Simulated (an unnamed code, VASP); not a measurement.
TiS2 in VASP and in the unnamed code

The input INCAR:

```
SYSTEM = TiS2
ALGO = Normal ; DIPOL = 0.5 0.5 0.500
EDIFF = 1E-6 ; ENCUT = 400
GGA = PS ; GGA_COMPAT = .FALSE.
IDIPOL = 3 ; ISIF = 2
ISMEAR = 0 ; LASPH = .TRUE.
LCHARG = .TRUE. ; LDIPOL = .TRUE.
LELF = .TRUE. ; LREAL = .FALSE.
LVACPOTAV = .TRUE. ; LVHAR = .TRUE.
LWAVE = .FALSE. ; NBANDS = 19
NELM = 120 ; NELMDL = -8
PREC = Accurate ; SIGMA = 0.08
```

Contents of KPOINTS:

```
k-points
0
G
  12 12 1
  0 0 0
```

File POSCAR:

```
TiS2
1.0
    3.3202860969      0.0000000000      0.0000000000
   -1.6601430484      2.8754521077      0.0000000000
    0.0000000000      0.0000000000     18.8650746195
S Ti
2 1
Direct
    0.3333333333      0.6666666667      0.4240640528
    0.6666666667      0.3333333333      0.5759359472
    0.0000000000      0.0000000000      0.5000000000
```

Input for the unnamed code:

```yaml
crystal:
  lattice:
    - [3.3202860969, 0.0, 0.0]
    - [-1.6601430484, 2.8754521077, 0.0]
    - [0.0, 0.0, 18.8650746195]
  atoms:
    - { symbol: S, position: [0.3333333333, 0.6666666667, 0.4240640528] }
    - { symbol: Ti, position: [0.0, 0.0, 0.5] }
    - { symbol: S, position: [0.6666666667, 0.3333333333, 0.5759359472] }
basis:
  ecutwfc: 420
kpoints:
  mp_grid: { grid: [12, 12, 1] }
hamiltonian:
  xc: pbesol
  pseudopotentials: { kind: paw, paw: { folder: soft_1 } }
scf:
  occupations: { method: gaussian, width: 0.08 }
  n_extra_bands: 7
  max_iter: 160
output:
  forces: true
  eigenvalues: true
  write_density: true
  write_potential: true
  elf: true
  volumetric_format: npy
efield:
  axis: 3
  dipole_correction: true
```

Alike in both runs: task single point; functional PBEsol; k mesh 12 × 12 × 1; occupations gaussian, width 0.08 eV; no spin polarisation.

|  | VASP | unnamed code |
| --- | --- | --- |
| version | VASP 6.6.1 | unnamed code |
| potentials or method | VASP PAW PBE potentials, release 64 (S, Ti_sv) | scalar-relativistic, plane waves, PAW |
| plane-wave cutoff (eV) | 400 | 420 |
| valence electrons in the cell | 24 | 24 |

The unnamed code gave:

```
gap on the k mesh at the Fermi level (eV) : none
rms of the force components (eV/Å)        : 0.020
```

**Question.** Estimate VASP's values.

**Answer.** gap on the k mesh at the Fermi level (eV): none; rms of the force components (eV/Å): 0.030.

VASP's potentials were made for PBE, not for PBEsol, and the unnamed code warns of the same on its side. A gap of «none» marks a metal or a gap that the smearing closes. The functional is the same, so the differences come from potentials, cutoffs and numerics. The unnamed code's warnings: xc potential rough in thin density.

Cost of the runs:

|  | VASP | unnamed code |
| --- | --- | --- |
| wall time | not given | 1.4 s |
| run on | 1 core | 4 threads |
| processor | AMD EPYC 7R43 (Zen 3) | Intel Xeon 6975P-C (Granite Rapids) |
| launch command | `mpirun -np 1 vasp_std > vasp.out` | `dft run input.yaml --threads 4 --pin off --max-ram 10240MiB --backend cpu --events-out ev --progress --plain --runs-dir out` |

Each run was timed once on a host shared with other jobs, which can slow it. A run may also have computed things that aren't shown. The unnamed code was a development build. These times show the scale of the cost.
